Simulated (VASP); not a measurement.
Input of a VASP 6.6.1 run:

Contents of INCAR:

```
PREC     = Accurate       # precision mode
ENCUT    = 520            # plane-wave cutoff, eV
EDIFF    = 1E-6           # SCF threshold, eV
ISMEAR   = 0              # smearing method
SIGMA    = 0.05           # smearing width, eV
LREAL    = F              # projectors in reciprocal space
LASPH    = T              # aspherical terms in the spheres
NELM     = 80             # most SCF steps
ALGO     = Normal         # electronic algorithm
ISIF     = 2              # what is computed and relaxed
LWAVE    = F              # write WAVECAR
LCHARG   = T              # write CHGCAR
GGA      = PE             # functional
IVDW     = 12             # dispersion correction
LELF     = T              # ELF
LVHAR    = T            
NBANDS   = 20             # bands
```

File KPOINTS:

```
regular mesh
0
Gamma
  12 12 12
```

File POSCAR:

```
WS2
1.0
    1.6002289337      0.9238926057      5.8771646679
   -1.6002289337      0.9238926057      5.8771646679
    0.0000000000     -1.8477852113      5.8771646679
W S
1 2
Direct
    0.9993445368      0.9993445368      0.9993445368
    0.7527776226      0.7527776226      0.7527776226
    0.5791778407      0.5791778407      0.5791778407
```

Potentials or basis: VASP PAW PBE potentials, release 64 (W_sv, S).

Command:

```bash
$ cat potpaw_PBE.64/W_sv/POTCAR potpaw_PBE.64/S/POTCAR > POTCAR
$ mpirun -np 1 vasp_std > vasp.out
```

Question: What does it give for the dispersion energy per atom?

Answer: -0.437 eV.

Question: Predict the largest force.

Answer: 0.509 eV/Å.

Stress tensor (GPa, compression positive):
```
-2.08  0.00  0.00
 0.00 -2.08  0.00
 0.00  0.00  5.54
```

Caveat: the stress differs along the axes, from -2 to 6 GPa.

Time and hardware: the PBE+D3(BJ) single point behind this (3 atoms in its input) took 6.7 min (wall time) on one MPI rank of AMD EPYC 9R45 (Zen 5). The host was shared with other jobs.
